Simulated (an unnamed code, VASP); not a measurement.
# Two plane-wave programs on KF

```xyz
2
Lattice="0.0000 2.6590 2.7831 2.6590 0.0000 2.7831 2.6590 2.6590 0.0000" Properties=species:S:1:pos:R:3 pbc="T T T"
K     0.0000    0.0000    0.0000
F     2.6590    2.6590    2.7831
```

Change from the starting cell: uniaxial_z strain +4.7%.

Alike in both runs: task single point; functional HSE06; k mesh 6 × 6 × 6; no spin polarisation.

|  | VASP | unnamed code |
| --- | --- | --- |
| version | VASP 6.6.1 | unnamed code |
| potentials or method | VASP PAW PBE potentials, release 64 (K_sv, F) | plane waves, PAW |
| plane-wave cutoff (eV) | 520 | 420 |
| occupations | gaussian, width 0.01 eV | fixed |
| valence electrons in the cell | 16 | 16 |

VASP gave:

| Item | Value |
| --- | --- |
| gap on the k mesh at the Fermi level (eV) | 7.96 |
| pressure (GPa) | -0.3 |
| traceless stress, the component that is largest in VASP (GPa) | -1.34 |

Task: Estimate the unnamed code's values.

Result: gap on the k mesh at the Fermi level (eV): 7.98; pressure (GPa): -0.3; traceless stress, the component that is largest in VASP (GPa): -1.27.

The unnamed code's warnings: stress exchange threshold loose, stress scf threshold loose.
